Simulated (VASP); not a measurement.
# ScAl7N8 (P3m1) in VASP: relaxation of the atoms with PBE

Aim: the relaxation of the atoms of ScAl7N8 with PBE.

Everything below comes from runs of VASP 6.6.1. Logs are shortened: lines on timing, memory, paths and dates and some standing lists are left out, and cuts for length are marked.

### Step 1. The cell of the first run

The structure is trigonal, space group P3m1 (No. 156). The conventional cell has a = 6.371 Å, b = 6.371 Å, c = 5.024 Å, α = 90.00°, β = 90.00°, γ = 120.00°. Al (site symmetry m) has 4 N at 1.89 to 1.93 Å within 2.5 Å. Al (site symmetry m) has 4 N at 1.88 to 1.94 Å within 2.5 Å. Al (site symmetry 3m) has 4 N at 1.93 Å within 2.6 Å. Within 2.7 Å of Sc (site symmetry 3m) lie 4 N at 2.04 to 2.12 Å. N (site symmetry 3m) has 3 Al at 1.92 Å and 1 Sc at 2.12 Å within 2.6 Å. Within 2.5 Å of N (site symmetry m) lie 3 Al at 1.88 to 1.89 Å and 1 Sc at 2.04 Å. N (site symmetry m) has 4 Al at 1.91 to 1.93 Å within 2.5 Å. N (site symmetry 3m) has 4 Al at 1.93 to 1.94 Å within 2.6 Å.

### Step 2. Relaxation of the atoms, PBE

File INCAR:

```
  PREC = Accurate
  ENCUT = 520
  EDIFF = 1E-6
  ISMEAR = 0
  SIGMA = 0.01
  LREAL = Auto
  LASPH = True
  NELM = 60
  ALGO = Normal
  ISIF = 2
  LWAVE = False
  LCHARG = False
  GGA = PE
  IBRION = 2
  NSW = 80
  EDIFFG = -0.004
```

File KPOINTS:

```
Automatic mesh
0
Gamma
  4 4 5
```

File POSCAR:

```
ScAl7N8
1.0
    6.3706846568      0.0000000000      0.0000000000
   -3.1853423284      5.5171747523      0.0000000000
    0.0000000000      0.0000000000      5.0240213406
Al Sc N
7 1 8
Direct
    0.3364810355      0.1635189645      0.5014529738
    0.1680752110      0.8340376055     -0.0012457333
    0.3364810355      0.6729620710      0.5014529738
    0.6659623945      0.3319247890     -0.0012457333
    0.8270379290      0.1635189645      0.5014529738
    0.6659623945      0.8340376055     -0.0012457333
    0.8333333333      0.6666666667      0.4979836146
    0.1666666667      0.3333333333     -0.0079584274
    0.1666666667      0.3333333333      0.4147266961
    0.3439297908      0.1560702092      0.8769183141
    0.1653546555      0.8326773278      0.3795474317
    0.3439297908      0.6878595817      0.8769183141
    0.6673226722      0.3346453445      0.3795474317
    0.8121404183      0.1560702092      0.8769183141
    0.6673226722      0.8326773278      0.3795474317
    0.8333333333      0.6666666667      0.8812291576
```

Potentials or basis: VASP PAW PBE potentials, release 64 (Al, Sc_sv, N).

On the command line:

```
$ cat potpaw_PBE.64/Al/POTCAR potpaw_PBE.64/Sc_sv/POTCAR potpaw_PBE.64/N/POTCAR > POTCAR
$ mpirun -np 1 vasp_std > vasp.out
```

OUTCAR:

```text
PREC = Accurate
   ENCUT = 520
   EDIFF = 1E-6
   ISMEAR = 0
   LREAL = Auto
   LASPH = True
   NELM = 60
   ISIF = 2
   GGA = PE
   IBRION = 2
   NSW = 80
   EDIFFG = -0.004

 ion  position               nearest neighbor table
   1  0.336  0.164  0.501-  10 1.89   9 1.92  13 1.93  11 1.93   4 3.09   2 3.09   8 3.10   4 3.11
                             2 3.11   5 3.13   3 3.13   8 3.17   7 3.19   7 3.19   5 3.25   3 3.25
   2  0.168  0.834  0.999-  12 1.88  10 1.88  11 1.91  16 1.94   3 3.09   1 3.09   3 3.11   1 3.11
                             7 3.11   7 3.12   6 3.17   4 3.17   8 3.19   8 3.19   6 3.20   4 3.20
   3  0.336  0.673  0.501-  12 1.89   9 1.92  15 1.93  11 1.93   2 3.09   6 3.09   8 3.10   2 3.11
                             6 3.11   1 3.13   5 3.13   8 3.17   7 3.19   7 3.19   1 3.25   5 3.25
   4  0.666  0.332  0.999-  14 1.88  10 1.88  13 1.91  16 1.94   5 3.09   1 3.09   1 3.11   5 3.11
                             7 3.11   7 3.12   2 3.17   6 3.17   8 3.19   8 3.19   6 3.20   2 3.20
   5  0.827  0.164  0.501-  14 1.89   9 1.92  15 1.93  13 1.93   4 3.09   6 3.09   8 3.10   4 3.11
                             6 3.11   1 3.13   3 3.13   8 3.17   7 3.19   7 3.19   1 3.25   3 3.25
   6  0.666  0.834  0.999-  12 1.88  14 1.88  15 1.91  16 1.94   3 3.09   5 3.09   3 3.11   5 3.11
                             7 3.11   7 3.12   2 3.17   4 3.17   8 3.19   8 3.19   2 3.20   4 3.20
   7  0.833  0.667  0.498-  16 1.93  15 1.93  11 1.93  13 1.93   6 3.11   2 3.11   4 3.11   6 3.12
                             2 3.12   4 3.12   3 3.19   5 3.19   1 3.19   1 3.19   3 3.19   5 3.19
   8  0.167  0.333  0.992-  10 2.04  14 2.04  12 2.04   9 2.12   1 3.10   5 3.10   3 3.10   1 3.17
                             5 3.17   3 3.17   4 3.19   2 3.19   6 3.19   6 3.19   4 3.19   2 3.19
   9  0.167  0.333  0.415-   1 1.92   5 1.92   3 1.92   8 2.12
  10  0.344  0.156  0.877-   4 1.88   2 1.88   1 1.89   8 2.04
  11  0.165  0.833  0.380-   2 1.91   1 1.93   3 1.93   7 1.93
  12  0.344  0.688  0.877-   2 1.88   6 1.88   3 1.89   8 2.04
  13  0.667  0.335  0.380-   4 1.91   1 1.93   5 1.93   7 1.93
  14  0.812  0.156  0.877-   4 1.88   6 1.88   5 1.89   8 2.04
  15  0.667  0.833  0.380-   6 1.91   3 1.93   5 1.93   7 1.93
  16  0.833  0.667  0.881-   7 1.93   6 1.94   2 1.94   4 1.94

  LATTYP: Found a hexagonal cell.
 ALAT       =     6.3706846568
 C/A-ratio  =     0.7886156059

  Lattice vectors:

 A1 = (   6.3706846568,   0.0000000000,   0.0000000000)
 A2 = (  -3.1853423284,   5.5171747523,   0.0000000000)
 A3 = (   0.0000000000,   0.0000000000,   5.0240213406)

Analysis of symmetry for initial positions (statically):
=====================================================================
 Subroutine PRICEL returns:
 Original cell was already a primitive cell.

 Routine SETGRP: Setting up the symmetry group for a
 hexagonal supercell.

 Subroutine GETGRP returns: Found  6 space group operations
 (whereof  2 operations were pure point group operations)
 out of a pool of 24 trial point group operations.

The static configuration has the point symmetry C_1h.
 The point group associated with its full space group is C_3v.

Analysis of symmetry for dynamics (positions and initial velocities):
=====================================================================
 Subroutine PRICEL returns:
 Original cell was already a primitive cell.

 Routine SETGRP: Setting up the symmetry group for a
 hexagonal supercell.

 Subroutine GETGRP returns: Found  6 space group operations
 (whereof  2 operations were pure point group operations)
 out of a pool of 24 trial point group operations.

The dynamic configuration has the point symmetry C_1h.
 The point group associated with its full space group is C_3v.

 Subroutine INISYM returns: Found  6 space group operations
 (whereof  2 operations are pure point group operations),
 and found     1 'primitive' translations

----------------------------------------------------------------------------------------

                                     Primitive cell

  volume of cell :     176.5852

  direct lattice vectors                    reciprocal lattice vectors
     6.370684657  0.000000000  0.000000000     0.156969000  0.090626094  0.000000000
    -3.185342328  5.517174752  0.000000000     0.000000000  0.181252189  0.000000000
     0.000000000  0.000000000  5.024021341     0.000000000  0.000000000  0.199043741

  length of vectors
     6.370684657  6.370684657  5.024021341     0.181252189  0.181252189  0.199043741

  position of ions in fractional coordinates (direct lattice)
     0.336481036  0.163518964  0.501452974
     0.168075211  0.834037606  0.998754267
     0.336481036  0.672962071  0.501452974
     0.665962394  0.331924789  0.998754267
     0.827037929  0.163518964  0.501452974
     0.665962394  0.834037606  0.998754267
[... 8 lines left out ...]
     0.667322672  0.832677328  0.379547432
     0.833333333  0.666666667  0.881229158

  ion indices of the primitive-cell ions
   primitive index   ion index
                 1           1
                 2           2
                 3           3
                 4           4
                 5           5
                 6           6
[... 8 lines left out ...]
                15          15
                16          16

----------------------------------------------------------------------------------------

 KPOINTS: Automatic mesh

Automatic generation of k-mesh.
 Grid dimensions read from file:
 generate k-points for:    4    4    5

 Generating k-lattice:

  Cartesian coordinates                     Fractional coordinates (reciprocal lattice)
     0.039242250  0.022656524  0.000000000     0.250000000  0.000000000  0.000000000
     0.000000000  0.045313047  0.000000000     0.000000000  0.250000000  0.000000000
     0.000000000  0.000000000  0.039808748     0.000000000  0.000000000  0.200000000

  Length of vectors
     0.045313047  0.045313047  0.039808748

  Shift w.r.t. Gamma in fractional coordinates (k-lattice)
     0.000000000  0.000000000  0.000000000

 Subroutine IBZKPT returns following result:
 ===========================================

 Found     14 irreducible k-points:

 Following reciprocal coordinates:
            Coordinates               Weight
  0.000000  0.000000  0.000000      1.000000
  0.250000  0.000000  0.000000      6.000000
  0.500000  0.000000  0.000000      3.000000
  0.250000  0.250000  0.000000      6.000000
  0.000000  0.000000  0.200000      2.000000
  0.250000  0.000000  0.200000      6.000000
  0.000000  0.250000  0.200000      6.000000
  0.500000  0.000000  0.200000      6.000000
  0.250000  0.250000  0.200000     12.000000
  0.000000  0.000000  0.400000      2.000000
  0.250000  0.000000  0.400000      6.000000
  0.000000  0.250000  0.400000      6.000000
  0.500000  0.000000  0.400000      6.000000
  0.250000  0.250000  0.400000     12.000000
   k-points           NKPTS =     14   k-points in BZ     NKDIM =     14   number of bands    NBANDS=     45
   number of dos      NEDOS =    301   number of ions     NIONS =     16
   total plane-waves  NPLWV =  92160
   dimension x,y,z NGX =    48 NGY =   48 NGZ =   40
   dimension x,y,z NGXF=    96 NGYF=   96 NGZF=   80
   ions per type =               7   1   8
   NGX,Y,Z   is equivalent  to a cutoff of  12.53, 12.53, 13.24 a.u.
   NGXF,Y,Z  is equivalent  to a cutoff of  25.05, 25.05, 26.47 a.u.
 SYSTEM =  unknown system
   PREC   = accura    normal or accurate (medium, high low for compatibility)
   ISTART =      0    job   : 0-new  1-cont  2-samecut
   ICHARG =      2    charge: 1-file 2-atom 10-const
   ISPIN  =      1    spin polarized calculation?
   LNONCOLLINEAR =      F non collinear calculations
   LSORBIT =      F    spin-orbit coupling
   LASPH  =      T    aspherical Exc in radial PAW
   ENCUT  =  520.0 eV  38.22 Ry    6.18 a.u.  11.85 11.85  9.34*2*pi/ulx,y,z
   NELM   =     60;   NELMIN=  2; NELMDL= -5     # of ELM steps
   EDIFF  = 0.1E-05   stopping-criterion for ELM
   LREAL  =      T    real-space projection
   EDIFFG = -.4E-02   stopping-criterion for IOM
   NSW    =     80    number of steps for IOM
   IBRION =      2    ionic relax: 0-MD 1-quasi-New 2-CG
   NFREE  =      1    steps in history (QN), initial steepest desc. (CG)
   ISIF   =      2    stress and relaxation
   ISYM   =      2    0-nonsym 1-usesym 2-fastsym
   POTIM  = 0.5000    time-step for ionic-motion
   TEBEG  =    0.0;   TEEND  =   0.0 temperature during run
   PSTRESS=    0.0 pullay stress
   NELECT =      72.0000    total number of electrons
   NUPDOWN=      -1.0000    fix difference up-down
   EMIN   =  10.00;   EMAX   =-10.00  energy-range for DOS
   EFERMI =   0.00;   METHOD = LEGACY
   ISMEAR =     0;   SIGMA  =   0.01  broadening in eV -4-tet -1-fermi 0-gaus
   EFERMI_NEDOS =   21; number of points for ismear=-14 and -15
   IALGO  =     38    algorithm
   IMIX   =      4    mixing-type and parameters
     AMIX     =   0.40;   BMIX     =  1.00
     AMIX_MAG =   1.60;   BMIX_MAG =  1.00
  volume/ion in A,a.u.               =      11.04        74.48
  Fermi-wavevector in a.u.,A,eV,Ry     =   1.213950  2.294033 20.050568  1.473675
  Thomas-Fermi vector in A             =   2.349386
   LORBIT       =      0    0 simple, 1 ext, 2 COOP (PROOUT), +10 PAW based schemes
   GGA     = PE    functional components
   LHFCALC =     F    Hartree Fock is set to
   AEXX    =    0.0000 exact exchange contribution
   IVDW    =     0    specifies the selected vdW correction
   LEPSILON=     F    determine dielectric tensor
   LRPA    =     F    only Hartree local field effects (RPA)
 conjugate gradient relaxation of ions
 non-spin polarized calculation
 Gauss-broadening in eV      SIGMA  =   0.01
  energy-cutoff  :      520.00
  volume of cell :      176.59
 maximum number of plane-waves:      4789
 NGX is ok and might be reduce to    48

--------------------------------------- Ionic step        1  -------------------------------------------

 number of electron      72.0000009 magnetization

 Free energy of the ion-electron system (eV)
  ---------------------------------------------------
  ext. energy  EPLUGINS =         0.00000000
  ---------------------------------------------------
  free energy    TOTEN  =      -121.52589674 eV

  energy without entropy =     -121.52589674  energy(sigma->0) =     -121.52589674

------------------------ aborting loop because EDIFF is reached ----------------------------------------

  FORCE on cell =-STRESS in cart. coord.  units (eV):
  Direction    XX          YY          ZZ          XY          YZ          ZX
  --------------------------------------------------------------------------------------
  -------------------------------------------------------------------------------------
  Total        0.2630956      0.2630956      2.1687701      0.0000000     -0.0000000      0.0000000
  in kB        2.3870959      2.3870959     19.6774934      0.0000000     -0.0000000      0.0000000
  external PRESSURE =       8.1505617 kB  Pullay stress =       0.0000000 kB

 VOLUME and BASIS-vectors are now :
 -----------------------------------------------------------------------------
  energy-cutoff  :      520.00
  volume of cell :      176.59
      direct lattice vectors                 reciprocal lattice vectors
     6.370684657  0.000000000  0.000000000     0.156969000  0.090626094  0.000000000
    -3.185342328  5.517174752  0.000000000     0.000000000  0.181252189  0.000000000
     0.000000000  0.000000000  5.024021341     0.000000000  0.000000000  0.199043741
[... 208 lines left out ...]
      1.58631      4.60132      5.01568        -0.001782      0.001029      0.005282
[... 8 lines left out ...]
      1.59932      4.59381      1.90924         0.000234     -0.000135     -0.003949
      3.18534      3.67812      4.42988         0.000000      0.000000     -0.003726
 -----------------------------------------------------------------------------------
    total drift:                                0.000002     -0.000002      0.012163

  FREE ENERGIE OF THE ION-ELECTRON SYSTEM (eV)
  ---------------------------------------------------
  free  energy   TOTEN  =      -121.5276275851 eV

  energy  without entropy=     -121.5276275851  energy(sigma->0) =     -121.52762759

--------------------------------------- Ionic step        6  -------------------------------------------

 number of electron      72.0000009 magnetization

 Free energy of the ion-electron system (eV)
  ---------------------------------------------------
  ext. energy  EPLUGINS =         0.00000000
  ---------------------------------------------------
  free energy    TOTEN  =      -121.52764115 eV

  energy without entropy =     -121.52764115  energy(sigma->0) =     -121.52764115

 E-fermi :   5.5158     XC(G=0): -10.8047

 val. band max:        5.4641948399   @ k =   0.0000   0.0000   0.0000
 cond. band min:       9.3552622779   @ k =   0.0000   0.0000   0.0000
 fundamental gap:      3.8910674380
 Fermi energy:         5.5157665495

 k-point     1 :       0.0000    0.0000    0.0000
  band No.  band energies     occupation
      1     -41.3338      2.00000
      2     -20.1367      2.00000
      3     -20.1367      2.00000
      4     -20.1061      2.00000
      5      -9.2400      2.00000
      6      -7.5113      2.00000
[... 686 lines left out ...]
     -1.58625      4.60135      5.01594        -0.000084     -0.000049      0.000991
      0.00000      3.71381      2.51656         0.000000      0.001315     -0.000832
      3.18534      1.83165      5.01594        -0.000000      0.000097      0.000991
      4.74710      0.90168      2.51656        -0.001139     -0.000658     -0.000832
      1.58625      4.60135      5.01594         0.000084     -0.000049      0.000991
[... 8 lines left out ...]
      1.59935      4.59379      1.90905         0.000119     -0.000068      0.000788
      3.18534      3.67812      4.42974        -0.000000     -0.000000      0.000188
 -----------------------------------------------------------------------------------
    total drift:                                0.000003     -0.000002      0.010583

  FREE ENERGIE OF THE ION-ELECTRON SYSTEM (eV)
  ---------------------------------------------------
  free  energy   TOTEN  =      -121.5276411465 eV

  energy  without entropy=     -121.5276411465  energy(sigma->0) =     -121.52764115

 reached required accuracy - stopping structural energy minimisation
```

Run time: 3.7 min. Hardware: 1 thread of AMD EPYC 9R45 (Zen 5), shared host; peak memory 0.31 GiB.

What came out:

- Free energy: -121.5276 eV
- Energy gained by relaxing: 0.1 meV/atom
- Ionic steps: 6
- Pressure after relaxing: 0.8 GPa
- Band gap on the k mesh: 3.89 eV

Forces in eV/Å, atoms in the order of the input:
```
Al   0.001 -0.001 -0.001
Al   0.000  0.000  0.001
Al   0.000  0.001 -0.001
Al   0.000  0.000  0.001
Al  -0.001 -0.001 -0.001
Al   0.000  0.000  0.001
Al   0.000  0.000  0.001
Sc   0.000  0.000 -0.002
N    0.000  0.000 -0.002
N    0.000  0.000  0.000
N    0.000  0.000  0.001
N    0.000  0.001  0.000
N    0.000  0.000  0.001
N    0.000  0.000  0.000
N    0.000  0.000  0.001
N    0.000  0.000  0.000
```

Step by step:
| step | energy change (eV) | largest force (eV/Å) | pressure (GPa) |
| --- | --- | --- | --- |
| 1 | 0.0000 | 0.0942 | 0.82 |
| 2 | -0.0016 | 0.0499 | 0.77 |
| 3 | -0.0016 | 0.0504 | 0.77 |
| 4 | -0.0017 | 0.0090 | 0.77 |
| 5 | -0.0017 | 0.0086 | 0.77 |
| 6 | -0.0017 | 0.0022 | 0.77 |

Final structure:
```
CELL_PARAMETERS angstrom
6.37068 0.00000 0.00000
-3.18534 5.51717 0.00000
0.00000 0.00000 5.02402
ATOMIC_POSITIONS crystal
Al 0.33657 0.16343 0.50091
Al 0.16801 0.83400 0.99839
Al 0.33657 0.67314 0.50091
Al 0.66600 0.33199 0.99839
Al 0.82686 0.16343 0.50091
Al 0.66600 0.83400 0.99839
Al 0.83333 0.66667 0.49759
Sc 0.16667 0.33333 0.99092
N 0.16667 0.33333 0.41591
N 0.34424 0.15576 0.87734
N 0.16527 0.83263 0.37999
N 0.34424 0.68849 0.87734
N 0.66737 0.33473 0.37999
N 0.81151 0.15576 0.87734
N 0.66737 0.83263 0.37999
N 0.83333 0.66667 0.88171
```

Levels at points of the mesh, in eV from the valence-band top:
```csv
k point,band 32,band 33,band 34,band 35,band 36,band 37,band 38,band 39,band 40,band 41
"(0.00, 0.00, 0.00)",-0.42,-0.42,-0.35,-0.35,0.00,3.89,4.51,4.51,4.86,4.98
"(0.50, 0.00, 0.00)",-0.76,-0.53,-0.30,-0.17,-0.15,4.47,4.75,5.13,5.41,5.42
```
